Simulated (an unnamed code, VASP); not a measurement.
Si3IrRu in VASP and in the unnamed code

```
Si Ru Ir
1.0
     3.97627    0.00000    0.00000
    -1.98813    3.44355    0.00000
     0.00000    0.00000    5.31475
Si Ru Ir
3 1 1
Direct
  0.00000 0.00000 0.97182
  0.66667 0.33333 0.37091
  0.33333 0.66667 0.63707
  0.66667 0.33333 0.83550
  0.33333 0.66667 0.18470
```

Alike in both runs: task relaxation of cell and atoms; functional PBE; k mesh 12 × 12 × 6; occupations gaussian, width 0.1 eV; no spin polarisation.

```csv
,VASP,unnamed code
version,VASP 6.6.1,unnamed code
potentials or method,"VASP PAW PBE potentials, release 64 (Si, Ru_pv, Ir)","scalar-relativistic, plane waves, PAW"
plane-wave cutoff (eV),600,420
valence electrons in the cell,35,45
```

VASP gave:

```
gap on the k mesh at the Fermi level, each at its own relaxed structure (eV)  : none
relaxed volume (Å³/atom)                                                      : 14.53
relaxed length of the cell vector where the two differ most in proportion (Å) : 5.299
```

Problem. What did the unnamed code give for the same quantities?

Solution. gap on the k mesh at the Fermi level, each at its own relaxed structure (eV): none; relaxed volume (Å³/atom): 14.52; relaxed length of the cell vector where the two differ most in proportion (Å): 5.294.

A gap of «none» marks a metal or a gap that the smearing closes. VASP's potentials hold 35 valence electrons a cell and the unnamed code's 45, so a difference there can come from the potentials and not from the codes.

Spin-orbit coupling is off throughout.

Time and hardware:

- unnamed code: 77 s of wall time on 1 thread of an AMD EPYC 7R43 (Zen 3), started by `dft run input.yaml --threads 1 --pin off --max-ram 2560MiB --backend cpu --events-out ev --progress --plain --runs-dir out`.

Each time is that of a single run on a shared host, so it is rough. The unnamed code's time covers its whole relaxation, of 5 steps. The unnamed code was a development build. These times show the scale of the cost.
